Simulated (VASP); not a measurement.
Set up this calculation in VASP 6.6.1, as the native input.

```
Task                   : relaxation of cell and atoms
Functional             : PBE
Potentials or basis    : VASP PAW PBE potentials, release 64 (Na_pv, Tm_3, I), 4f in core
Cutoff                 : 500 eV
k mesh                 : 4 × 4 × 2
Occupations            : gaussian, width 0.1 eV
Spin                   : no spin polarisation
Dipole correction      : no
Mended                 : yes
Further INCAR settings : ALGO = Normal; EDIFF = 1e-07; IBRION = 2; EDIFFG = -0.04; NSW = 90; ISIF = 3
```

The structure of NaTmI4 lies in POSCAR:

```
NaTmI4
1.0
    3.7824702500      0.0000000000      0.0000000000
    0.0000000000      3.7824702500      0.0000000000
    0.0000000000      0.0000000000     14.2535256600
Na Tm I
1 1 4
Direct
    0.0000000000      0.0000000000      0.5000000000
    0.0000000000      0.0000000000      0.0000000000
    0.5000000000      0.5000000000      0.3645260000
    0.5000000000      0.5000000000      0.8643389900
    0.5000000000      0.5000000000      0.1356610100
    0.5000000000      0.5000000000      0.6354740000
```

The cell was built from a structure type or drawn by symmetry, and may not be a known phase.

The input as run:

INCAR

```
  PREC = Accurate
  ENCUT = 500
  EDIFF = 1E-7
  ISMEAR = 0
  SIGMA = 0.1
  LREAL = False
  LASPH = True
  NELM = 200
  ALGO = Normal
  ISIF = 3
  LWAVE = False
  LCHARG = False
  GGA = PE
  IBRION = 2
  NSW = 90
  EDIFFG = -0.04
  GGA_COMPAT = False
  NELMIN = 4
  LMAXMIX = 6
```

KPOINTS

```
regular mesh
0
Gamma
  4 4 2
```

Potentials or basis: VASP PAW PBE potentials, release 64 (Na_pv, Tm_3, I), 4f in core.

The run is started by

```sh
$ cat potpaw_PBE.64/Na_pv/POTCAR potpaw_PBE.64/Tm_3/POTCAR potpaw_PBE.64/I/POTCAR > POTCAR
$ mpirun -np 1 vasp_std > vasp.out
```

It gave:

* Relaxed volume: 38.35 Å³/atom
* Relaxed cell: a = 3.751 Å, b = 3.751 Å, c = 16.355 Å, α = 90.00°, β = 90.00°, γ = 90.00°
* Space group after relaxing (to 0.1 Å): P4/mmm (No. 123)
* Energy gained by relaxing: 130.2 meV/atom
* Ionic steps: 13
* Pressure after relaxing: 0.1 GPa
* Largest force after relaxing: 0.030 eV/Å
* Band gap on the k mesh: zero (bands 22 and 23 overlap by 0.30 eV)

Caveat: the k points lie up to 0.42 Å⁻¹ apart in the final cell; spin-orbit coupling is left out, which moves the levels of the heavy elements; the 4f electrons are frozen in the core, so they carry no moment and show no levels; the run has no spin polarisation.

It took 6.8 min on 1 thread of Intel(R) Xeon(R) 6975P-C (Granite Rapids) (shared host), peak memory 0.32 GiB.
